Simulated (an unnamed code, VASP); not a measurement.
Two plane-wave programs on Re

```
Re
1.0
     2.77490    0.00000    0.00000
    -1.38745    2.40313    0.00000
     0.00000    0.00000    4.48423
Re
2
Cartesian
  0.0000 1.6021 1.1211
  1.3875 0.8010 3.3632
```

Alike in both runs: functional PBE; k mesh 18 × 18 × 10; occupations gaussian, width 0.1 eV; no spin polarisation.

The unnamed code relaxed the structure, and its values are those at the end. VASP's run is a single point on that final structure, the one shown.

```csv
,VASP,unnamed code
version,VASP 6.6.1,unnamed code
potentials or method,"VASP PAW PBE potentials, release 64 (Re)","scalar-relativistic, plane waves, PAW"
plane-wave cutoff (eV),600,420
valence electrons in the cell,14,30
```

The unnamed code gave:

| Item | Value |
| --- | --- |
| gap on the k mesh at the Fermi level (eV) | none |
| pressure (GPa) | 0.0 |

Which values does VASP return?

gap on the k mesh at the Fermi level (eV): none; pressure (GPa): -0.5.

A gap of «none» marks a metal or a gap that the smearing closes. VASP's potentials hold 14 valence electrons a cell and the unnamed code's 30, so a difference there can come from the potentials and not from the codes.

Spin-orbit coupling is off throughout.

How long it took:

|  | unnamed code | VASP |
| --- | --- | --- |
| wall time | 12 s | not given |
| run on | 2 threads | 1 core |
| processor | AMD EPYC 7R13 (Zen 3) | Intel Xeon 8259CL |
| launch command | `dft run input.yaml --threads 2 --pin off --max-ram 22528MiB --backend cpu --events-out ev --progress --plain --runs-dir out` | `mpirun -np 1 vasp_std > vasp.out` |

Each run was timed once on a host shared with other jobs, which can slow it. The unnamed code's time covers its whole relaxation, of 6 steps. The unnamed code was a development build.
